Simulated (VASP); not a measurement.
## CoO (rocksalt type): single point with PBE

The system is CoO (rocksalt type).

```
Co O
1.0
     0.00000    2.15172    2.15172
     2.15172    0.00000    2.15172
     2.15172    2.15172    0.00000
Co O
1 1
Direct
  0.00000 0.00000 0.00000
  0.50000 0.50000 0.50000
```

This cell differs from its parent crystal: volume scaled by 1.04.

| Property | Result |
| --- | --- |
| Program | VASP 6.6.1 |
| Task | single point |
| Functional | PBE |
| Potentials or basis | VASP PAW PBE potentials, release 64 (Co, O) |
| Cutoff | 520 eV |
| k mesh | 13 × 13 × 13 |
| Occupations | fermi-dirac, width 0.08 eV |
| Spin | collinear spin, ferromagnetic start |
| Starting moments | [2.0, 0.0] μB |
| Dipole correction | no |
| Further INCAR settings | ALGO = Normal; EDIFF = 1e-06; NBANDS = 18 |

```yaml
Pressure: -6.6 GPa
Net_moment: 2.92 μB per cell
Site_moments: Co +2.57; O +0.30 μB
Valence_electrons_inside_the_program's_atomic_spheres: Co 7.74; O 4.96
```

Levels at points of the mesh, in eV from the Fermi level:
Spin up:
```tsv
k point	band 5	band 6	band 7	band 8	band 9	band 10	band 11	band 12	band 13	band 14
(0.00, 0.00, 0.00)	-3.01	-3.01	-2.97	-2.97	-2.97	0.86	16.77	17.92	17.92	17.92
```
Spin down:
```csv
k point,band 3,band 4,band 5,band 6,band 7,band 8,band 9,band 10
"(0.00, 0.00, 0.00)",-2.42,-2.42,-1.03,-1.03,-1.03,0.12,0.12,1.40
```

Wall time 34 s on 1 thread of Intel(R) Xeon(R) 6975P-C (Granite Rapids), with other jobs on the host, peak memory 0.18 GiB.

Caveat: a cell with one magnetic atom can't hold antiferromagnetic order, which such compounds often take; semilocal functionals often make such compounds metallic where correlation or magnetic order opens a gap, which also shifts bond lengths.
